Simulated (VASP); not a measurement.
# VAsF (P4/nmm) in VASP: further runs

The runs below take VAsF through single point, with PBE, PBE+U.

Program: VASP 6.6.1. These are calculated values, not measurements. Logs are shortened: lines on timing, memory, paths and dates and some standing lists are left out, and cuts for length are marked.

### Step 1. The cell of the first run

It takes space group P4/nmm (No. 129, tetragonal). Conventional cell: a = 3.328 Å, b = 3.328 Å, c = 7.532 Å, α = 90.00°, β = 90.00°, γ = 90.00°. Within 3.4 Å of As (site symmetry 4mm) lie 5 V at 2.56 to 2.68 Å and 8 As at 2.89 to 3.33 Å and 4 F at 3.36 Å. Within 3.1 Å of F (site symmetry -4m2) lie 4 F at 2.35 Å and 4 V at 2.55 Å. Within 3.4 Å of V (site symmetry 4mm) lie 4 F at 2.55 Å and 5 As at 2.56 to 2.68 Å and 4 V at 3.33 Å.

### Step 2. Single point, PBE

INCAR

```
PREC = Accurate ; ENCUT = 520
EDIFF = 1E-6 ; ISMEAR = -1
SIGMA = 0.1 ; LREAL = False
LASPH = True ; NELM = 100
ALGO = Normal ; ISIF = 2
LWAVE = False ; LCHARG = False
GGA = PE ; NBANDS = 34
```

KPOINTS

```
regular mesh
0
Gamma
  5 5 3
```

POSCAR

```
VAsF
1.0
    3.3284380000      0.0000000000      0.0000000000
    0.0000000000      3.3284380000      0.0000000000
    0.0000000000      0.0000000000      7.5317970000
As F V
2 2 2
Direct
    0.2500000000      0.2500000000      0.6117000000
    0.7500000000      0.7500000000      0.3883000000
    0.7500000000      0.2500000000      0.0000000000
    0.2500000000      0.7500000000      0.0000000000
    0.2500000000      0.2500000000      0.2558000000
    0.7500000000      0.7500000000      0.7442000000
```

Potentials or basis: VASP PAW PBE potentials, release 64 (As, F, V_sv).

Launch:

```bash
$ cat potpaw_PBE.64/As/POTCAR potpaw_PBE.64/F/POTCAR potpaw_PBE.64/V_sv/POTCAR > POTCAR
$ mpirun -np 1 vasp_std > vasp.out
```

OUTCAR:

```text
PREC = Accurate
   ENCUT = 520
   EDIFF = 1E-6
   ISMEAR = -1
   LREAL = False
   LASPH = True
   NELM = 100
   ISIF = 2
   GGA = PE

 ion  position               nearest neighbor table
   1  0.250  0.250  0.612-   6 2.56   6 2.56   6 2.56   6 2.56   5 2.68   2 2.89   2 2.89   2 2.89
                             2 2.89
   2  0.750  0.750  0.388-   5 2.56   5 2.56   5 2.56   5 2.56   6 2.68   1 2.89   1 2.89   1 2.89
                             1 2.89
   3  0.750  0.250  0.000-
   4  0.250  0.750  0.000-
   5  0.250  0.250  0.256-   2 2.56   2 2.56   2 2.56   2 2.56   1 2.68
   6  0.750  0.750  0.744-   1 2.56   1 2.56   1 2.56   1 2.56   2 2.68

  LATTYP: Found a simple tetragonal cell.
 ALAT       =     3.3284380000
 C/A-ratio  =     2.2628623396

  Lattice vectors:

 A1 = (   3.3284380000,   0.0000000000,   0.0000000000)
 A2 = (   0.0000000000,   3.3284380000,   0.0000000000)
 A3 = (   0.0000000000,   0.0000000000,   7.5317970000)

Analysis of symmetry for initial positions (statically):
=====================================================================
 Subroutine PRICEL returns:
 Original cell was already a primitive cell.

 Routine SETGRP: Setting up the symmetry group for a
 simple tetragonal supercell.

 Subroutine GETGRP returns: Found 16 space group operations
 (whereof  4 operations were pure point group operations)
 out of a pool of 16 trial point group operations.

The static configuration has the point symmetry C_2h.
 The point group associated with its full space group is D_4h.

Analysis of symmetry for dynamics (positions and initial velocities):
=====================================================================
 Subroutine PRICEL returns:
 Original cell was already a primitive cell.

 Routine SETGRP: Setting up the symmetry group for a
 simple tetragonal supercell.

 Subroutine GETGRP returns: Found 16 space group operations
 (whereof  4 operations were pure point group operations)
 out of a pool of 16 trial point group operations.

The dynamic configuration has the point symmetry C_2h.
 The point group associated with its full space group is D_4h.

 Subroutine INISYM returns: Found 16 space group operations
 (whereof  4 operations are pure point group operations),
 and found     1 'primitive' translations

----------------------------------------------------------------------------------------

                                     Primitive cell

  volume of cell :      83.4410

  direct lattice vectors                    reciprocal lattice vectors
     3.328438000  0.000000000  0.000000000     0.300441228  0.000000000  0.000000000
     0.000000000  3.328438000  0.000000000     0.000000000  0.300441228  0.000000000
     0.000000000  0.000000000  7.531797000     0.000000000  0.000000000  0.132770440

  length of vectors
     3.328438000  3.328438000  7.531797000     0.300441228  0.300441228  0.132770440

  position of ions in fractional coordinates (direct lattice)
     0.250000000  0.250000000  0.611700000
     0.750000000  0.750000000  0.388300000
     0.750000000  0.250000000  0.000000000
     0.250000000  0.750000000  0.000000000
     0.250000000  0.250000000  0.255800000
     0.750000000  0.750000000  0.744200000

  ion indices of the primitive-cell ions
   primitive index   ion index
                 1           1
                 2           2
                 3           3
                 4           4
                 5           5
                 6           6

----------------------------------------------------------------------------------------

 KPOINTS: regular mesh

Automatic generation of k-mesh.
 Grid dimensions read from file:
 generate k-points for:    5    5    3

 Generating k-lattice:

  Cartesian coordinates                     Fractional coordinates (reciprocal lattice)
     0.060088246  0.000000000  0.000000000     0.200000000  0.000000000  0.000000000
     0.000000000  0.060088246  0.000000000     0.000000000  0.200000000  0.000000000
     0.000000000  0.000000000  0.044256813     0.000000000  0.000000000  0.333333333

  Length of vectors
     0.060088246  0.060088246  0.044256813

  Shift w.r.t. Gamma in fractional coordinates (k-lattice)
     0.000000000  0.000000000  0.000000000

 Subroutine IBZKPT returns following result:
 ===========================================

 Found     12 irreducible k-points:

 Following reciprocal coordinates:
            Coordinates               Weight
  0.000000  0.000000  0.000000      1.000000
  0.200000  0.000000  0.000000      4.000000
  0.400000  0.000000  0.000000      4.000000
  0.200000  0.200000  0.000000      4.000000
  0.400000  0.200000  0.000000      8.000000
  0.400000  0.400000  0.000000      4.000000
  0.000000  0.000000  0.333333      2.000000
  0.200000  0.000000  0.333333      8.000000
  0.400000  0.000000  0.333333      8.000000
  0.200000  0.200000  0.333333      8.000000
  0.400000  0.200000  0.333333     16.000000
  0.400000  0.400000  0.333333      8.000000
   k-points           NKPTS =     12   k-points in BZ     NKDIM =     12   number of bands    NBANDS=     34
   number of dos      NEDOS =    301   number of ions     NIONS =      6
   total plane-waves  NPLWV =  43904
   dimension x,y,z NGX =    28 NGY =   28 NGZ =   56
   dimension x,y,z NGXF=    56 NGYF=   56 NGZF=  112
   ions per type =               2   2   2
   NGX,Y,Z   is equivalent  to a cutoff of  13.99, 13.99, 12.36 a.u.
   NGXF,Y,Z  is equivalent  to a cutoff of  27.97, 27.97, 24.72 a.u.
 SYSTEM =  unknown system
   PREC   = accura    normal or accurate (medium, high low for compatibility)
   ISTART =      0    job   : 0-new  1-cont  2-samecut
   ICHARG =      2    charge: 1-file 2-atom 10-const
   ISPIN  =      1    spin polarized calculation?
   LNONCOLLINEAR =      F non collinear calculations
   LSORBIT =      F    spin-orbit coupling
   LASPH  =      T    aspherical Exc in radial PAW
   ENCUT  =  520.0 eV  38.22 Ry    6.18 a.u.   6.19  6.19 14.00*2*pi/ulx,y,z
   NELM   =    100;   NELMIN=  2; NELMDL= -5     # of ELM steps
   EDIFF  = 0.1E-05   stopping-criterion for ELM
   LREAL  =      F    real-space projection
   EDIFFG = 0.1E-04   stopping-criterion for IOM
   NSW    =      0    number of steps for IOM
   IBRION =     -1    ionic relax: 0-MD 1-quasi-New 2-CG
   NFREE  =      0    steps in history (QN), initial steepest desc. (CG)
   ISIF   =      2    stress and relaxation
   ISYM   =      2    0-nonsym 1-usesym 2-fastsym
   POTIM  = 0.5000    time-step for ionic-motion
   TEBEG  =    0.0;   TEEND  =   0.0 temperature during run
   PSTRESS=    0.0 pullay stress
   NELECT =      50.0000    total number of electrons
   NUPDOWN=      -1.0000    fix difference up-down
   EMIN   =  10.00;   EMAX   =-10.00  energy-range for DOS
   EFERMI =   0.00;   METHOD = LEGACY
   ISMEAR =    -1;   SIGMA  =   0.10  broadening in eV -4-tet -1-fermi 0-gaus
   EFERMI_NEDOS =   21; number of points for ismear=-14 and -15
   IALGO  =     38    algorithm
   IMIX   =      4    mixing-type and parameters
     AMIX     =   0.40;   BMIX     =  1.00
     AMIX_MAG =   1.60;   BMIX_MAG =  1.00
  volume/ion in A,a.u.               =      13.91        93.85
  Fermi-wavevector in a.u.,A,eV,Ry     =   1.380188  2.608178 25.918004  1.904920
  Thomas-Fermi vector in A             =   2.505088
   LORBIT       =      0    0 simple, 1 ext, 2 COOP (PROOUT), +10 PAW based schemes
   GGA     = PE    functional components
   LHFCALC =     F    Hartree Fock is set to
   AEXX    =    0.0000 exact exchange contribution
   IVDW    =     0    specifies the selected vdW correction
   LEPSILON=     F    determine dielectric tensor
   LRPA    =     F    only Hartree local field effects (RPA)
 non-spin polarized calculation
  energy-cutoff  :      520.00
  volume of cell :       83.44
 maximum number of plane-waves:      2256
 NGX is ok and might be reduce to    28
   NGX = 13   NGY = 13   NGZ = 29

 number of electron      49.9999995 magnetization

 Free energy of the ion-electron system (eV)
  ---------------------------------------------------
  ext. energy  EPLUGINS =         0.00000000
  ---------------------------------------------------
  free energy    TOTEN  =       -36.04087203 eV

  energy without entropy =      -35.80480341  energy(sigma->0) =      -35.92283772

 E-fermi :   6.3366     XC(G=0): -11.2811

 val. band max:        6.2965783089   @ k =   0.2000   0.2000   0.0000
 cond. band min:       6.3427468753   @ k =   0.2000   0.0000   0.3333
 fundamental gap:      0.0461685663
 Fermi energy:         6.3365731205

 k-point     1 :       0.0000    0.0000    0.0000
  band No.  band energies     occupation
      1     -58.6006      2.00000
      2     -58.6004      2.00000
      3     -32.5196      2.00000
      4     -32.5106      2.00000
      5     -32.3589      2.00000
      6     -32.3589      2.00000
[... 26 lines left out ...]
     33       9.3664      0.00000
     34       9.3664      0.00000

 k-point     2 :       0.2000    0.0000    0.0000
  band No.  band energies     occupation
      1     -58.5993      2.00000
      2     -58.5990      2.00000
      3     -32.5166      2.00000
      4     -32.5094      2.00000
      5     -32.3790      2.00000
      6     -32.3782      2.00000
[... 26 lines left out ...]
     33       8.8747      0.00000
     34      10.1685      0.00000

 k-point     3 :       0.4000    0.0000    0.0000
  band No.  band energies     occupation
      1     -58.5970      2.00000
      2     -58.5969      2.00000
      3     -32.5109      2.00000
      4     -32.5081      2.00000
      5     -32.4113      2.00000
      6     -32.4110      2.00000
[... 26 lines left out ...]
     33       9.5020      0.00000
     34      10.4885      0.00000

 k-point     4 :       0.2000    0.2000    0.0000
  band No.  band energies     occupation
      1     -58.5979      2.00000
      2     -58.5977      2.00000
      3     -32.5138      2.00000
      4     -32.5079      2.00000
      5     -32.3769      2.00000
      6     -32.3768      2.00000
[... 26 lines left out ...]
     33       9.2223      0.00000
     34       9.9825      0.00000

 k-point     5 :       0.4000    0.2000    0.0000
  band No.  band energies     occupation
      1     -58.5957      2.00000
      2     -58.5956      2.00000
      3     -32.5085      2.00000
      4     -32.5062      2.00000
      5     -32.4083      2.00000
      6     -32.4081      2.00000
[... 26 lines left out ...]
     33       9.6811      0.00000
     34      10.2581      0.00000

 k-point     6 :       0.4000    0.4000    0.0000
  band No.  band energies     occupation
      1     -58.5935      2.00000
      2     -58.5934      2.00000
      3     -32.5042      2.00000
      4     -32.5033      2.00000
      5     -32.4045      2.00000
      6     -32.4041      2.00000
[... 26 lines left out ...]
     33       8.7740      0.00000
     34      10.2776      0.00000

 k-point     7 :       0.0000    0.0000    0.3333
  band No.  band energies     occupation
      1     -58.6006      2.00000
      2     -58.6004      2.00000
      3     -32.5178      2.00000
      4     -32.5125      2.00000
      5     -32.3588      2.00000
      6     -32.3588      2.00000
[... 26 lines left out ...]
     33       9.5326      0.00000
     34       9.5326      0.00000

 k-point     8 :       0.2000    0.0000    0.3333
  band No.  band energies     occupation
      1     -58.5992      2.00000
      2     -58.5991      2.00000
      3     -32.5152      2.00000
      4     -32.5109      2.00000
      5     -32.3789      2.00000
      6     -32.3783      2.00000
[... 26 lines left out ...]
     33       9.1789      0.00000
     34      10.2209      0.00000

 k-point     9 :       0.4000    0.0000    0.3333
  band No.  band energies     occupation
      1     -58.5970      2.00000
      2     -58.5969      2.00000
      3     -32.5104      2.00000
      4     -32.5088      2.00000
      5     -32.4113      2.00000
      6     -32.4110      2.00000
[... 26 lines left out ...]
     33       9.5252      0.00000
     34      10.4915      0.00000

 k-point    10 :       0.2000    0.2000    0.3333
  band No.  band energies     occupation
      1     -58.5979      2.00000
      2     -58.5977      2.00000
      3     -32.5126      2.00000
      4     -32.5091      2.00000
      5     -32.3770      2.00000
      6     -32.3767      2.00000
[... 26 lines left out ...]
     33       9.3011      0.00000
     34       9.8042      0.00000

 k-point    11 :       0.4000    0.2000    0.3333
  band No.  band energies     occupation
      1     -58.5956      2.00000
      2     -58.5956      2.00000
      3     -32.5081      2.00000
      4     -32.5067      2.00000
      5     -32.4083      2.00000
      6     -32.4081      2.00000
[... 26 lines left out ...]
     33       9.6543      0.00000
     34      10.2366      0.00000

 k-point    12 :       0.4000    0.4000    0.3333
  band No.  band energies     occupation
      1     -58.5935      2.00000
      2     -58.5935      2.00000
      3     -32.5040      2.00000
      4     -32.5035      2.00000
      5     -32.4041      2.00000
      6     -32.4036      2.00000
[... 26 lines left out ...]
     33       8.8299      0.00000
     34      10.1895      0.00000

------------------------ aborting loop because EDIFF is reached ----------------------------------------

  FORCE on cell =-STRESS in cart. coord.  units (eV):
  Direction    XX          YY          ZZ          XY          YZ          ZX
  --------------------------------------------------------------------------------------
  -------------------------------------------------------------------------------------
  Total        1.7228181      1.7228181    -14.9692771      0.0000000      0.0000000     -0.0000000
  in kB       33.0803770     33.0803770   -287.4298442      0.0000000      0.0000000     -0.0000000
  external PRESSURE =     -73.7563634 kB  Pullay stress =       0.0000000 kB

 VOLUME and BASIS-vectors are now :
 -----------------------------------------------------------------------------
  energy-cutoff  :      520.00
  volume of cell :       83.44
      direct lattice vectors                 reciprocal lattice vectors
     3.328438000  0.000000000  0.000000000     0.300441228  0.000000000  0.000000000
     0.000000000  3.328438000  0.000000000     0.000000000  0.300441228  0.000000000
     0.000000000  0.000000000  7.531797000     0.000000000  0.000000000  0.132770440

 POSITION                                       TOTAL-FORCE (eV/Angst)
 -----------------------------------------------------------------------------------
      0.83211      0.83211      4.60720         0.000000     -0.000000     -0.172277
      2.49633      2.49633      2.92460        -0.000000     -0.000000      0.172277
      2.49633      0.83211      0.00000        -0.000000     -0.000000      0.000000
      0.83211      2.49633      0.00000         0.000000     -0.000000      0.000000
      0.83211      0.83211      1.92663        -0.000000      0.000000     -3.030916
      2.49633      2.49633      5.60516        -0.000000     -0.000000      3.030916
 -----------------------------------------------------------------------------------
    total drift:                                0.000000      0.000000     -0.000000

  FREE ENERGIE OF THE ION-ELECTRON SYSTEM (eV)
  ---------------------------------------------------
  free  energy   TOTEN  =       -36.0408720280 eV

  energy  without entropy=      -35.8048034059  energy(sigma->0) =      -35.92283772
```

It took 43 s on 1 thread of Intel Xeon 6975P-C, shared host; peak memory 0.21 GiB.

Results:

* Free energy: -36.0409 eV
* Pressure: -7.4 GPa
* Largest force: 3.031 eV/Å
* Band gap on the k mesh: zero (band 25 reaches 6.75 eV, above the bottom of band 26 at 6.15 eV)

Forces in eV/Å, atoms in the order of the input:
```
As   0.000  0.000 -0.172
As   0.000  0.000  0.172
F    0.000  0.000  0.000
F    0.000  0.000  0.000
V    0.000  0.000 -3.031
V    0.000  0.000  3.031
```

Caveat: the k points lie up to 0.38 Å⁻¹ apart; the run has no spin polarisation; forces of over 1 eV/Å act on the atoms, so gaps and moduli don't describe the material at rest. With open d or f shells a metallic result of PBE can be an artefact of self-interaction; +U or a hybrid may open a gap.

[end of part 1 of 2]
